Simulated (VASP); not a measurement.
Here is a VASP 6.6.1 calculation.

File INCAR:

```
SYSTEM = InSbH2
PREC     = Accurate       ! precision mode
ENCUT    = 400            ! plane-wave cutoff, eV
EDIFF    = 1E-6           ! SCF threshold, eV
ISMEAR   = 0              ! smearing method
SIGMA    = 0.05           ! smearing width, eV
LREAL    = .False.        ! projectors in reciprocal space
LASPH    = .True.         ! aspherical terms in the spheres
NELM     = 120            ! most SCF steps
ALGO     = Normal         ! electronic algorithm
ISIF     = 2              ! what is computed and relaxed
LWAVE    = .False.        ! write WAVECAR
LCHARG   = .False.        ! write CHGCAR
LDIPOL   = .True.       
IDIPOL   = 3            
DIPOL    = 0.5 0.5 0.273
GGA      = PE             ! functional
IVDW     = 12             ! dispersion correction
NBANDS   = 18             ! bands
GGA_COMPAT= .False.      
NELMDL   = -8
```

The input KPOINTS:

```
regular mesh
0
Gamma
  6 6 1
  0 0 0
```

The input POSCAR:

```
InSbH2
1.0
    4.6453219063      0.0000000000      0.0000000000
   -2.3226609532      4.0229667796      0.0000000000
    0.0000000000      0.0000000000     18.7745581424
In Sb H
1 1 2
Direct
    0.3333333333      0.6666666667      0.2543100139
    0.6666666667      0.3333333333      0.2130542817
    0.1142191883      0.5571098425      0.3123673057
   -0.1142191883      0.4428901575      0.3123673057
```

Potentials or basis: VASP PAW PBE potentials, release 64 (In_d, Sb, H).

The run is started by

```sh
$ cat potpaw_PBE.64/In_d/POTCAR potpaw_PBE.64/Sb/POTCAR potpaw_PBE.64/H/POTCAR > POTCAR
$ mpirun -np 1 vasp_std > vasp.out
```

Estimate the band gap on the k mesh.

0.60 eV (least direct gap 0.76 eV).

Predict the largest force.

8.986 eV/Å.

Forces in eV/Å, atoms in the order of the input:
```
In   5.560  3.210 -6.288
Sb  -1.505 -0.869 -0.887
H   -2.923 -1.688  7.651
H   -1.131 -0.653 -0.476
```

Caveat: spin-orbit coupling is left out, which moves the levels of the heavy elements.

Timing: the PBE+D3(BJ) single point behind this (4 atoms in its input) needed 2.8 min of wall time on one MPI rank of Intel Xeon (Emerald Rapids). The host was shared with other jobs.
